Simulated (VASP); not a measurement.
# CaSb3 (P6/mmm) in VASP: notebook, part 2 of 2

VASP 6.6.1.

### Step 4. Single point, PBE

This run uses another cell than the first one, of 29.61 Å³/atom.

The input, INCAR:

```
PREC = Accurate ; ENCUT = 520
EDIFF = 1E-7 ; ISMEAR = 0
SIGMA = 0.1 ; LREAL = F
LASPH = T ; NELM = 100
ALGO = Normal ; ISIF = 2
LWAVE = F ; LCHARG = T
GGA = PE ; LELF = T
LVHAR = T ; NBANDS = 20
```

The input, KPOINTS:

```
Automatic mesh
0
Gamma
  6 6 4
```

The input, POSCAR:

```
CaSb3
1.0
    6.2512632546      0.0000000000      0.0000000000
   -3.1256316273      5.4137527843      0.0000000000
    0.0000000000      0.0000000000      3.4994728456
Ca Sb
1 3
Direct
    0.0000000000      0.0000000000      0.0000000000
    0.5000000000      0.0000000000      0.5000000000
    0.0000000000      0.5000000000      0.5000000000
    0.5000000000      0.5000000000      0.5000000000
```

Potentials or basis: VASP PAW PBE potentials, release 64 (Ca_sv, Sb).

Started as:

```bash
> cat potpaw_PBE.64/Ca_sv/POTCAR potpaw_PBE.64/Sb/POTCAR > POTCAR
> mpirun -np 1 vasp_std > vasp.out
```

OUTCAR:

```text
PREC = Accurate
   ENCUT = 520
   EDIFF = 1E-7
   ISMEAR = 0
   LREAL = F
   LASPH = T
   NELM = 100
   ISIF = 2
   GGA = PE

 ion  position               nearest neighbor table
   1  0.000  0.000  0.000-
   2  0.500  0.000  0.500-   3 3.13   4 3.13   4 3.13   3 3.13
   3  0.000  0.500  0.500-   4 3.13   4 3.13   2 3.13   2 3.13
   4  0.500  0.500  0.500-   3 3.13   3 3.13   2 3.13   2 3.13

  LATTYP: Found a hexagonal cell.
 ALAT       =     6.2512632546
 C/A-ratio  =     0.5598025076

  Lattice vectors:

 A1 = (   6.2512632546,   0.0000000000,   0.0000000000)
 A2 = (  -3.1256316273,   5.4137527843,   0.0000000000)
 A3 = (   0.0000000000,   0.0000000000,   3.4994728456)

Analysis of symmetry for initial positions (statically):
=====================================================================
 Subroutine PRICEL returns:
 Original cell was already a primitive cell.

 Routine SETGRP: Setting up the symmetry group for a
 hexagonal supercell.

 Subroutine GETGRP returns: Found 24 space group operations
 (whereof 24 operations were pure point group operations)
 out of a pool of 24 trial point group operations.

The static configuration has the point symmetry D_6h.

Analysis of symmetry for dynamics (positions and initial velocities):
=====================================================================
 Subroutine PRICEL returns:
 Original cell was already a primitive cell.

 Routine SETGRP: Setting up the symmetry group for a
 hexagonal supercell.

 Subroutine GETGRP returns: Found 24 space group operations
 (whereof 24 operations were pure point group operations)
 out of a pool of 24 trial point group operations.

The dynamic configuration has the point symmetry D_6h.

[... 111 lines left out ...]
   EMIN   =  10.00;   EMAX   =-10.00  energy-range for DOS
   EFERMI =   0.00;   METHOD = LEGACY
   ISMEAR =     0;   SIGMA  =   0.10  broadening in eV -4-tet -1-fermi 0-gaus
   EFERMI_NEDOS =   21; number of points for ismear=-14 and -15
   IALGO  =     38    algorithm
   IMIX   =      4    mixing-type and parameters
     AMIX     =   0.40;   BMIX     =  1.00
     AMIX_MAG =   1.60;   BMIX_MAG =  1.00
  volume/ion in A,a.u.               =      29.61       199.80
  Fermi-wavevector in a.u.,A,eV,Ry     =   0.974762  1.842033 12.927723  0.950161
  Thomas-Fermi vector in A             =   2.105248
   LORBIT       =      0    0 simple, 1 ext, 2 COOP (PROOUT), +10 PAW based schemes
   GGA     = PE    functional components
   LHFCALC =     F    Hartree Fock is set to
   AEXX    =    0.0000 exact exchange contribution
   IVDW    =     0    specifies the selected vdW correction
   LEPSILON=     F    determine dielectric tensor
   LRPA    =     F    only Hartree local field effects (RPA)
 non-spin polarized calculation
 Gauss-broadening in eV      SIGMA  =   0.10
  energy-cutoff  :      520.00
  volume of cell :      118.43
 maximum number of plane-waves:      3235
 NGX is ok and might be reduce to    48

 number of electron      24.9999999 magnetization

 Free energy of the ion-electron system (eV)
  ---------------------------------------------------
  ext. energy  EPLUGINS =         0.00000000
  ---------------------------------------------------
  free energy    TOTEN  =       -15.37549800 eV

  energy without entropy =      -15.35372428  energy(sigma->0) =      -15.36461114

 E-fermi :   6.4719     XC(G=0):  -9.4990

 val. band max:        6.4512833954   @ k =   0.5000   0.0000   0.5000
 cond. band min:       6.4775932526   @ k =   0.5000   0.0000   0.5000
 fundamental gap:      0.0263098573
 Fermi energy:         6.4718682443

 k-point     1 :       0.0000    0.0000    0.0000
  band No.  band energies     occupation
      1     -35.5061      2.00000
      2     -16.4895      2.00000
      3     -16.4895      2.00000
      4     -16.4572      2.00000
      5      -5.3820      2.00000
      6      -1.9124      2.00000
[... 472 lines left out ...]
     19       9.2329      0.00000
     20       9.3559      0.00000

------------------------ aborting loop because EDIFF is reached ----------------------------------------

  FORCE on cell =-STRESS in cart. coord.  units (eV):
  Direction    XX          YY          ZZ          XY          YZ          ZX
  --------------------------------------------------------------------------------------
  -------------------------------------------------------------------------------------
  Total        0.2728954      0.2728954     -0.2070014      0.0000000     -0.0000000      0.0000000
  in kB        3.6917986      3.6917986     -2.8003672      0.0000000     -0.0000000      0.0000000
  external PRESSURE =       1.5277433 kB  Pullay stress =       0.0000000 kB

 VOLUME and BASIS-vectors are now :
 -----------------------------------------------------------------------------
  energy-cutoff  :      520.00
  volume of cell :      118.43
      direct lattice vectors                 reciprocal lattice vectors
     6.251263255  0.000000000  0.000000000     0.159967667  0.092357376  0.000000000
    -3.125631627  5.413752784  0.000000000     0.000000000  0.184714751  0.000000000
     0.000000000  0.000000000  3.499472846     0.000000000  0.000000000  0.285757325

 POSITION                                       TOTAL-FORCE (eV/Angst)
 -----------------------------------------------------------------------------------
      0.00000      0.00000      0.00000         0.000000      0.000000      0.000000
      3.12563      0.00000      1.74974        -0.000000      0.000000      0.000000
     -1.56282      2.70688      1.74974         0.000000      0.000000      0.000000
      1.56282      2.70688      1.74974         0.000000      0.000000      0.000000
 -----------------------------------------------------------------------------------
    total drift:                               -0.000000      0.000000     -0.000000

  FREE ENERGIE OF THE ION-ELECTRON SYSTEM (eV)
  ---------------------------------------------------
  free  energy   TOTEN  =       -15.3754979978 eV

  energy  without entropy=      -15.3537242796  energy(sigma->0) =      -15.36461114
```

Wall time 40 s (1 thread of AMD EPYC 7R13 (Zen 3), shared host); peak memory 0.22 GiB.

Results:

| Property | Result |
| --- | --- |
| Free energy | -15.3755 eV |
| Pressure | 0.2 GPa |
| Band gap on the k mesh | zero (an odd number of electrons rules out a gap without spin polarisation) |

Caveat: the k points lie up to 0.45 Å⁻¹ apart, too coarse for converged energies and pressures of a metal; spin-orbit coupling is left out, which moves the levels of the heavy elements; an odd number of electrons without spin polarisation forces a metal; a magnetic or distorted state may lie lower.

### Step 5. Relaxation of cell and atoms, PBE

This run uses another cell than the first one, of 30.83 Å³/atom.

The input, INCAR:

```
SYSTEM = CaSb3
  ALGO = Normal
  EDIFF = 1E-6
  EDIFFG = -0.04
  ENCUT = 600
  GGA = PE
  IBRION = 2
  ISIF = 3
  ISMEAR = 0
  LASPH = .True.
  LCHARG = .False.
  LREAL = .False.
  LWAVE = .False.
  NELM = 100
  NSW = 90
  PREC = Accurate
  SIGMA = 0.1
```

The input, KPOINTS:

```
k-points
0
Gamma
  6 6 4
  0 0 0
```

The input, POSCAR:

```
CaSb3
1.0
    5.6825601600      0.0000000000      0.0000000000
   -2.8412800800      4.9212414600      0.0000000000
    0.0000000000      0.0000000000      4.4099322900
Ca Sb
1 3
Direct
    0.0000000000      0.0000000000      0.0000000000
    0.5000000000      0.0000000000      0.5000000000
    0.0000000000      0.5000000000      0.5000000000
    0.5000000000      0.5000000000      0.5000000000
```

Potentials or basis: VASP PAW PBE potentials, release 64 (Ca_sv, Sb).

Started as:

```bash
> cat potpaw_PBE.64/Ca_sv/POTCAR potpaw_PBE.64/Sb/POTCAR > POTCAR
> mpirun -np 1 vasp_std > vasp.out
```

OUTCAR:

```text
SYSTEM = CaSb3
   EDIFF = 1E-6
   EDIFFG = -0.04
   ENCUT = 600
   GGA = PE
   IBRION = 2
   ISIF = 3
   ISMEAR = 0
   LASPH = .True.
   LREAL = .False.
   NELM = 100
   NSW = 90
   PREC = Accurate

 ion  position               nearest neighbor table
   1  0.000  0.000  0.000-
   2  0.500  0.000  0.500-   3 2.84   4 2.84   4 2.84   3 2.84
   3  0.000  0.500  0.500-   4 2.84   4 2.84   2 2.84   2 2.84
   4  0.500  0.500  0.500-   3 2.84   3 2.84   2 2.84   2 2.84

  LATTYP: Found a hexagonal cell.
 ALAT       =     5.6825601600
 C/A-ratio  =     0.7760467405

  Lattice vectors:

 A1 = (   5.6825601600,   0.0000000000,   0.0000000000)
 A2 = (  -2.8412800800,   4.9212414600,   0.0000000000)
 A3 = (   0.0000000000,   0.0000000000,   4.4099322900)

Analysis of symmetry for initial positions (statically):
[... 679 lines left out ...]
      4     -18.5961      2.00000
      5      -5.0030      2.00000
      6      -5.0030      2.00000
[... 8 lines left out ...]
     15       6.3413      0.00000
     16       7.0870      0.00000

[... ionic steps 4 to 9 ...]

--------------------------------------- Ionic step       10  -------------------------------------------

 number of electron      25.0000000 magnetization

------------------------ aborting loop because EDIFF is reached ----------------------------------------
[... 71 lines left out ...]
--------------------------------------- Ionic step       12  -------------------------------------------

 number of electron      25.0000000 magnetization

 Free energy of the ion-electron system (eV)
  ---------------------------------------------------
  ext. energy  EPLUGINS =         0.00000000
  ---------------------------------------------------
  free energy    TOTEN  =       -15.37589815 eV

  energy without entropy =      -15.35534315  energy(sigma->0) =      -15.36562065

 E-fermi :   6.4594     XC(G=0):  -9.4931

 val. band max:        6.4294028030   @ k =   0.5000  -0.0000   0.5000
 cond. band min:       6.4687995708   @ k =   0.5000  -0.0000   0.5000
 fundamental gap:      0.0393967678
 Fermi energy:         6.4594188037

 k-point     1 :       0.0000    0.0000    0.0000
  band No.  band energies     occupation
      1     -35.5279      2.00000
      2     -16.5108      2.00000
      3     -16.5108      2.00000
      4     -16.4768      2.00000
      5      -5.3808      2.00000
      6      -1.9502      2.00000
[... 419 lines left out ...]
  FREE ENERGIE OF THE ION-ELECTRON SYSTEM (eV)
  ---------------------------------------------------
  free  energy   TOTEN  =       -15.3758981451 eV

  energy  without entropy=      -15.3553431466  energy(sigma->0) =      -15.36562065

 reached required accuracy - stopping structural energy minimisation
```

It took 6.9 min on 1 thread of AMD EPYC 7R13 (Zen 3), shared host; peak memory 0.29 GiB.

Results:

```
Free energy                           : -15.3759 eV
Relaxed volume                        : 29.66 Å³/atom
Relaxed cell                          : a = 6.266 Å, b = 6.266 Å, c = 3.489 Å, α = 90.00°, β = 90.00°, γ = 120.00°
Space group after relaxing (to 0.1 Å) : P6/mmm (No. 191)
Energy gained by relaxing             : 305.8 meV/atom
Ionic steps                           : 12
Pressure after relaxing               : 0.0 GPa
Band gap on the k mesh                : zero (an odd number of electrons rules out a gap without spin polarisation)
```

Step by step:
```csv
step,energy change (eV),largest force (eV/Å),pressure (GPa),volume (Å³)
1,0.0000,0.0000,6.92,123.32
2,-0.6017,0.0000,-3.91,147.73
3,-0.6769,0.0000,-1.76,140.38
4,-0.6783,0.0000,-2.02,141.15
5,-0.8521,0.0000,-1.87,135.18
6,-1.0648,0.0000,-1.01,126.01
7,-0.8126,0.0000,4.22,106.88
8,-1.2111,0.0000,-0.10,119.92
9,-1.2221,0.0000,0.40,117.59
10,-1.2222,0.0000,0.28,118.08
11,-1.2218,0.0000,-0.32,119.26
12,-1.2233,0.0000,-0.01,118.63
```

Final structure:
```cif
data_structure
_symmetry_space_group_name_H-M 'P 1'
_symmetry_Int_Tables_number 1
_cell_length_a 6.2661
_cell_length_b 6.2661
_cell_length_c 3.4888
_cell_angle_alpha 90.000
_cell_angle_beta 90.000
_cell_angle_gamma 120.000
_cell_volume 118.63
loop_
_atom_site_label
_atom_site_type_symbol
_atom_site_fract_x
_atom_site_fract_y
_atom_site_fract_z
_atom_site_occupancy
Ca1 Ca 0.00000 0.00000 0.00000 1
Sb1 Sb 0.50000 0.00000 0.50000 1
Sb2 Sb 0.00000 0.50000 0.50000 1
Sb3 Sb 0.50000 0.50000 0.50000 1
```

Levels at points of the mesh, in eV from the Fermi level:
```csv
k point,band 10,band 11,band 12,band 13,band 14,band 15
"(0.00, 0.00, 0.00)",-4.03,-0.79,0.92,2.24,2.91,2.91
"(0.50, 0.00, 0.00)",-1.59,-1.58,-0.85,0.90,1.28,2.76
"(0.00, 0.00, 0.50)",-3.24,-3.24,-2.23,-2.23,1.97,2.36
"(0.50, 0.00, 0.50)",-3.47,-2.17,-0.90,-0.03,0.01,0.25
```

Caveat: a cell axis changed by over 15 % at a fixed basis, so the end point is rough; spin-orbit coupling is left out, which moves the levels of the heavy elements; an odd number of electrons without spin polarisation forces a metal; a magnetic or distorted state may lie lower.

### Step 6. The runs side by side

```tsv
task	cell	k mesh	cutoff (eV)	gap on the mesh (eV)	pressure (GPa)	relaxed volume (Å³/atom)
single point	a = 6.307, b = 6.307, c = 3.383 Å, angles 90.0, 90.0, 120.0°, 4 atoms	9 × 9 × 14	520	none	0.0	-
relaxation of cell and atoms	relaxed from a = 6.308, b = 6.308, c = 3.344 Å, angles 90.0, 90.0, 120.0°, 4 atoms	9 × 9 × 14	600	none	0.0	29.15
single point	a = 6.251, b = 6.251, c = 3.499 Å, angles 90.0, 90.0, 120.0°, 4 atoms	6 × 6 × 4	520	none	0.2	-
relaxation of cell and atoms	relaxed from a = 5.683, b = 5.683, c = 4.410 Å, angles 90.0, 90.0, 120.0°, 4 atoms	6 × 6 × 4	600	none	0.0	29.66
```

Alike in all rows: level PBE; potentials or basis VASP PAW PBE potentials, release 64 (Ca_sv, Sb); no spin polarisation; smearing gaussian 0.1 eV.

Caveats: some runs use coarse meshes; spin-orbit coupling is left out, which moves the levels of the heavy elements; an odd number of electrons without spin polarisation forces a metal; a magnetic or distorted state may lie lower; a cell axis changed by over 15 % at a fixed basis, so the end point is rough (at least some runs).

Total energies depend on the potentials used, so only differences within one code and one set of settings carry meaning.

The gap in the log of VASP goes by the Fermi energy; the results here count the filled bands.